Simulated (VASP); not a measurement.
# ZrTl2 in VASP: further runs

The runs below take ZrTl2 through single point, relaxation of shape and atoms at fixed volume, with PBEsol.

Everything below comes from runs of VASP 6.6.1. Logs are shortened: lines on timing, memory, paths and dates and some standing lists are left out, and cuts for length are marked.

## (1) The cell of the first run

Symmetry: P6/mmm, No. 191, hexagonal system. Conventional cell: a = 5.201 Å, b = 5.201 Å, c = 3.124 Å, α = 90.00°, β = 90.00°, γ = 120.00°. Within 4.1 Å of Zr (site symmetry 6/mmm) lie 2 Zr at 3.12 Å and 12 Tl at 3.38 Å. Within 4.0 Å of Tl (site symmetry -6m2) lie 5 Tl at 3.00 to 3.12 Å and 6 Zr at 3.38 Å.

## (2) Single point, PBEsol (volume scaled by 1.040)

INCAR reads:

```
SYSTEM = ZrTl2
ALGO = Fast
EDIFF = 1E-6
ENCUT = 520
GGA = PS
ISIF = 2
ISMEAR = 0
LASPH = .True.
LCHARG = .False.
LREAL = .False.
LWAVE = .False.
NBANDS = 26
NELM = 60
PREC = Accurate
SIGMA = 0.05
```

KPOINTS reads:

```
k-points
0
Gamma
  8 8 8
  0 0 0
```

POSCAR reads:

```
ZrTl2
1.0
    5.2013358824      0.0000000000      0.0000000000
   -2.6006679412      4.5044890077      0.0000000000
    0.0000000000      0.0000000000      3.1238483556
Zr Tl
1 2
Direct
    0.0000000000      0.0000000000      0.0000000000
    0.3333333333      0.6666666667      0.5000000000
    0.6666666667      0.3333333333      0.5000000000
```

Potentials or basis: VASP PAW PBE potentials, release 64 (Zr_sv, Tl_d).

Command:

```console
$ cat potpaw_PBE.64/Zr_sv/POTCAR potpaw_PBE.64/Tl_d/POTCAR > POTCAR
$ mpirun -np 1 vasp_std > vasp.out
```

OUTCAR:

```text
SYSTEM = ZrTl2
   EDIFF = 1E-6
   ENCUT = 520
   GGA = PS
   ISIF = 2
   ISMEAR = 0
   LASPH = .True.
   LREAL = .False.
   NELM = 60
   PREC = Accurate

 ion  position               nearest neighbor table
   1  0.000  0.000  0.000-   2 3.38   3 3.38   2 3.38   3 3.38   2 3.38   2 3.38   3 3.38   3 3.38
                             3 3.38   3 3.38   2 3.38   2 3.38
   2  0.333  0.667  0.500-   3 3.00   3 3.00   3 3.00   1 3.38   1 3.38   1 3.38   1 3.38   1 3.38
                             1 3.38
   3  0.667  0.333  0.500-   2 3.00   2 3.00   2 3.00   1 3.38   1 3.38   1 3.38   1 3.38   1 3.38
                             1 3.38

  LATTYP: Found a hexagonal cell.
 ALAT       =     5.2013358824
 C/A-ratio  =     0.6005857776

  Lattice vectors:

 A1 = (   5.2013358824,   0.0000000000,   0.0000000000)
 A2 = (  -2.6006679412,   4.5044890077,   0.0000000000)
 A3 = (   0.0000000000,   0.0000000000,   3.1238483556)

Analysis of symmetry for initial positions (statically):
=====================================================================
 Subroutine PRICEL returns:
 Original cell was already a primitive cell.

 Routine SETGRP: Setting up the symmetry group for a
 hexagonal supercell.

 Subroutine GETGRP returns: Found 24 space group operations
 (whereof 24 operations were pure point group operations)
 out of a pool of 24 trial point group operations.

The static configuration has the point symmetry D_6h.

Analysis of symmetry for dynamics (positions and initial velocities):
=====================================================================
 Subroutine PRICEL returns:
 Original cell was already a primitive cell.

 Routine SETGRP: Setting up the symmetry group for a
 hexagonal supercell.

 Subroutine GETGRP returns: Found 24 space group operations
 (whereof 24 operations were pure point group operations)
 out of a pool of 24 trial point group operations.

The dynamic configuration has the point symmetry D_6h.

 Subroutine INISYM returns: Found 24 space group operations
 (whereof 24 operations are pure point group operations),
 and found     1 'primitive' translations

----------------------------------------------------------------------------------------

                                     Primitive cell

  volume of cell :      73.1898

  direct lattice vectors                    reciprocal lattice vectors
     5.201335882  0.000000000  0.000000000     0.192258301  0.111000382  0.000000000
    -2.600667941  4.504489008  0.000000000     0.000000000  0.222000764  0.000000000
     0.000000000  0.000000000  3.123848356     0.000000000  0.000000000  0.320117972

  length of vectors
     5.201335882  5.201335882  3.123848356     0.222000764  0.222000764  0.320117972

  position of ions in fractional coordinates (direct lattice)
     0.000000000  0.000000000  0.000000000
     0.333333333  0.666666667  0.500000000
     0.666666667  0.333333333  0.500000000

  ion indices of the primitive-cell ions
   primitive index   ion index
                 1           1
                 2           2
                 3           3

----------------------------------------------------------------------------------------

 KPOINTS: k-points

Automatic generation of k-mesh.
 Grid dimensions read from file:
 generate k-points for:    8    8    8

 Generating k-lattice:

  Cartesian coordinates                     Fractional coordinates (reciprocal lattice)
     0.024032288  0.013875048  0.000000000     0.125000000  0.000000000  0.000000000
     0.000000000  0.027750095  0.000000000     0.000000000  0.125000000  0.000000000
     0.000000000  0.000000000  0.040014746     0.000000000  0.000000000  0.125000000

  Length of vectors
     0.027750095  0.027750095  0.040014746

  Shift w.r.t. Gamma in fractional coordinates (k-lattice)
     0.000000000  0.000000000  0.000000000

 Subroutine IBZKPT returns following result:
 ===========================================

 Found     50 irreducible k-points:

 Following reciprocal coordinates:
            Coordinates               Weight
  0.000000  0.000000  0.000000      1.000000
  0.125000  0.000000  0.000000      6.000000
  0.250000  0.000000  0.000000      6.000000
  0.375000  0.000000  0.000000      6.000000
  0.500000  0.000000  0.000000      3.000000
  0.125000  0.125000  0.000000      6.000000
[... 16 lines left out ...]
  0.250000  0.000000  0.250000     12.000000
  0.375000  0.000000  0.250000     12.000000
 [... further k-points ...]
   k-points           NKPTS =     50   k-points in BZ     NKDIM =     50   number of bands    NBANDS=     26
   number of dos      NEDOS =    301   number of ions     NIONS =      3
   total plane-waves  NPLWV =  38400
   dimension x,y,z NGX =    40 NGY =   40 NGZ =   24
   dimension x,y,z NGXF=    80 NGYF=   80 NGZF=   48
   ions per type =               1   2
   NGX,Y,Z   is equivalent  to a cutoff of  12.78, 12.78, 12.77 a.u.
   NGXF,Y,Z  is equivalent  to a cutoff of  25.57, 25.57, 25.54 a.u.
 SYSTEM =  ZrTl2
   PREC   = accura    normal or accurate (medium, high low for compatibility)
   ISTART =      0    job   : 0-new  1-cont  2-samecut
   ICHARG =      2    charge: 1-file 2-atom 10-const
   ISPIN  =      1    spin polarized calculation?
   LNONCOLLINEAR =      F non collinear calculations
   LSORBIT =      F    spin-orbit coupling
   LASPH  =      T    aspherical Exc in radial PAW
   ENCUT  =  520.0 eV  38.22 Ry    6.18 a.u.   9.67  9.67  5.81*2*pi/ulx,y,z
   NELM   =     60;   NELMIN=  2; NELMDL= -5     # of ELM steps
   EDIFF  = 0.1E-05   stopping-criterion for ELM
   LREAL  =      F    real-space projection
   EDIFFG = 0.1E-04   stopping-criterion for IOM
   NSW    =      0    number of steps for IOM
   IBRION =     -1    ionic relax: 0-MD 1-quasi-New 2-CG
   NFREE  =      0    steps in history (QN), initial steepest desc. (CG)
   ISIF   =      2    stress and relaxation
   ISYM   =      2    0-nonsym 1-usesym 2-fastsym
   POTIM  = 0.5000    time-step for ionic-motion
   TEBEG  =    0.0;   TEEND  =   0.0 temperature during run
   PSTRESS=    0.0 pullay stress
   NELECT =      38.0000    total number of electrons
   NUPDOWN=      -1.0000    fix difference up-down
   EMIN   =  10.00;   EMAX   =-10.00  energy-range for DOS
   EFERMI =   0.00;   METHOD = LEGACY
   ISMEAR =     0;   SIGMA  =   0.05  broadening in eV -4-tet -1-fermi 0-gaus
   EFERMI_NEDOS =   21; number of points for ismear=-14 and -15
   IALGO  =     68    algorithm
   IMIX   =      4    mixing-type and parameters
     AMIX     =   0.40;   BMIX     =  1.00
     AMIX_MAG =   1.60;   BMIX_MAG =  1.00
  volume/ion in A,a.u.               =      24.40       164.64
  Fermi-wavevector in a.u.,A,eV,Ry     =   1.315788  2.486479 23.555738  1.731298
  Thomas-Fermi vector in A             =   2.445946
   LORBIT       =      0    0 simple, 1 ext, 2 COOP (PROOUT), +10 PAW based schemes
   GGA     = PS    functional components
   LHFCALC =     F    Hartree Fock is set to
   AEXX    =    0.0000 exact exchange contribution
   IVDW    =     0    specifies the selected vdW correction
   LEPSILON=     F    determine dielectric tensor
   LRPA    =     F    only Hartree local field effects (RPA)
 non-spin polarized calculation
 RMM-DIIS sequential band-by-band and
 Gauss-broadening in eV      SIGMA  =   0.05
  energy-cutoff  :      520.00
  volume of cell :       73.19
 maximum number of plane-waves:      2016
 NGX is ok and might be reduce to    40
   NGX = 19   NGY = 19   NGZ = 11

 number of electron      37.9999996 magnetization

 Free energy of the ion-electron system (eV)
  ---------------------------------------------------
  ext. energy  EPLUGINS =         0.00000000
  ---------------------------------------------------
  free energy    TOTEN  =       -13.81199311 eV

  energy without entropy =      -13.80788008  energy(sigma->0) =      -13.80993660

 E-fermi :   8.3592     XC(G=0): -11.1260

 val. band max:        8.3480586895   @ k =   0.0000   0.0000   0.2500
 cond. band min:       8.3740381800   @ k =   0.1250   0.1250   0.2500
 fundamental gap:      0.0259794906
 Fermi energy:         8.3592216672

 k-point     1 :       0.0000    0.0000    0.0000
  band No.  band energies     occupation
      1     -41.0771      2.00000
      2     -19.2317      2.00000
      3     -19.2317      2.00000
      4     -18.5459      2.00000
      5      -3.8787      2.00000
      6      -3.4978      2.00000
[... 18 lines left out ...]
     25      12.6303      0.00000
     26      12.6303      0.00000

 k-point     2 :       0.1250    0.0000    0.0000
  band No.  band energies     occupation
      1     -41.0771      2.00000
      2     -19.2325      2.00000
      3     -19.2318      2.00000
      4     -18.5460      2.00000
      5      -3.8686      2.00000
      6      -3.5273      2.00000
[... 18 lines left out ...]
     25      13.0479      0.00000
     26      13.4374      0.00000

 k-point     3 :       0.2500    0.0000    0.0000
  band No.  band energies     occupation
      1     -41.0771      2.00000
      2     -19.2345      2.00000
      3     -19.2320      2.00000
      4     -18.5460      2.00000
      5      -3.8419      2.00000
      6      -3.6076      2.00000
[... 18 lines left out ...]
     25      13.9973      0.00000
     26      15.1705      0.00000

 k-point     4 :       0.3750    0.0000    0.0000
  band No.  band energies     occupation
      1     -41.0770      2.00000
      2     -19.2364      2.00000
      3     -19.2322      2.00000
      4     -18.5460      2.00000
      5      -3.8060      2.00000
      6      -3.6968      2.00000
[... 18 lines left out ...]
     25      15.1477      0.00000
     26      16.6731      0.00000

 k-point     5 :       0.5000    0.0000    0.0000
  band No.  band energies     occupation
      1     -41.0770      2.00000
      2     -19.2372      2.00000
      3     -19.2322      2.00000
      4     -18.5460      2.00000
      5      -3.7671      2.00000
      6      -3.7564      2.00000
[... 18 lines left out ...]
     25      15.7885      0.00000
     26      15.9978      0.00000

 k-point     6 :       0.1250    0.1250    0.0000
  band No.  band energies     occupation
      1     -41.0771      2.00000
      2     -19.2338      2.00000
      3     -19.2320      2.00000
      4     -18.5460      2.00000
      5      -3.8503      2.00000
      6      -3.5752      2.00000
[... 427 lines left out ...]
 k-point    21 :       0.0000    0.0000    0.2500
  band No.  band energies     occupation
      1     -41.0474      2.00000
      2     -19.1962      2.00000
      3     -19.1962      2.00000
      4     -18.8608      2.00000
      5      -3.5291      2.00000
      6      -3.3676      2.00000
[... 18 lines left out ...]
     25      12.7536      0.00000
     26      12.7619      0.00000

 k-point    22 :       0.1250    0.0000    0.2500
  band No.  band energies     occupation
      1     -41.0474      2.00000
      2     -19.1968      2.00000
      3     -19.1963      2.00000
      4     -18.8607      2.00000
      5      -3.5322      2.00000
      6      -3.4056      2.00000
[... 18 lines left out ...]
     25      12.4851      0.00000
     26      13.3003      0.00000

 k-point    23 :       0.2500    0.0000    0.2500
  band No.  band energies     occupation
      1     -41.0473      2.00000
      2     -19.1982      2.00000
      3     -19.1966      2.00000
      4     -18.8604      2.00000
      5      -3.5649      2.00000
      6      -3.4914      2.00000
[... 18 lines left out ...]
     25      12.6663      0.00000
     26      14.4763      0.00000

 k-point    24 :       0.3750    0.0000    0.2500
  band No.  band energies     occupation
      1     -41.0473      2.00000
      2     -19.1996      2.00000
      3     -19.1969      2.00000
      4     -18.8601      2.00000
      5      -3.6186      2.00000
      6      -3.5570      2.00000
[... 18 lines left out ...]
     25      13.0872      0.00000
     26      14.5157      0.00000

 [... further k-points ...]
[... 5 lines left out ...]
  --------------------------------------------------------------------------------------
  -------------------------------------------------------------------------------------
  Total       -1.1880578     -1.1880578     -1.1878076     -0.0000000     -0.0000000      0.0000000
  in kB      -26.0074504    -26.0074504    -26.0019735     -0.0000000     -0.0000000      0.0000000
  external PRESSURE =     -26.0056248 kB  Pullay stress =       0.0000000 kB

 VOLUME and BASIS-vectors are now :
 -----------------------------------------------------------------------------
  energy-cutoff  :      520.00
  volume of cell :       73.19
      direct lattice vectors                 reciprocal lattice vectors
     5.201335882  0.000000000  0.000000000     0.192258301  0.111000382  0.000000000
    -2.600667941  4.504489008  0.000000000     0.000000000  0.222000764  0.000000000
     0.000000000  0.000000000  3.123848356     0.000000000  0.000000000  0.320117972

 POSITION                                       TOTAL-FORCE (eV/Angst)
 -----------------------------------------------------------------------------------
      0.00000      0.00000      0.00000         0.000000      0.000000     -0.000000
     -0.00000      3.00299      1.56192         0.000000     -0.000000      0.000000
      2.60067      1.50150      1.56192        -0.000000      0.000000     -0.000000
 -----------------------------------------------------------------------------------
    total drift:                                0.000000     -0.000000      0.000000

  FREE ENERGIE OF THE ION-ELECTRON SYSTEM (eV)
  ---------------------------------------------------
  free  energy   TOTEN  =       -13.8119931126 eV

  energy  without entropy=      -13.8078800792  energy(sigma->0) =      -13.80993660
```

It took 4.3 min on 1 thread of Oxide Virtual Turin-like, shared host; peak memory 0.21 GiB.

What came out:

| Item | Value |
| --- | --- |
| Free energy | -13.8120 eV |
| Pressure | -2.6 GPa |
| Band gap on the k mesh | zero (band 19 reaches 8.82 eV, above the bottom of band 20 at 7.86 eV) |

Levels at points of the mesh, in eV from the Fermi level:
| k point | band 17 | band 18 | band 19 | band 20 | band 21 | band 22 |
| --- | --- | --- | --- | --- | --- | --- |
| (0.00, 0.00, 0.00) | -2.64 | -2.64 | -1.39 | 1.50 | 1.50 | 2.71 |
| (0.50, 0.00, 0.00) | -2.50 | -2.44 | -0.47 | 0.05 | 2.29 | 2.37 |
| (0.00, 0.00, 0.50) | -0.91 | -0.91 | -0.58 | 0.87 | 0.87 | 1.40 |
| (0.50, 0.00, 0.50) | -2.27 | -2.24 | -2.00 | 1.18 | 1.19 | 1.36 |

Caveat: the PAW data sets were made with another functional, which shifts forces and pressure a little; spin-orbit coupling is left out, which moves the levels of the heavy elements.

(Part 1 of 2 ends here.)
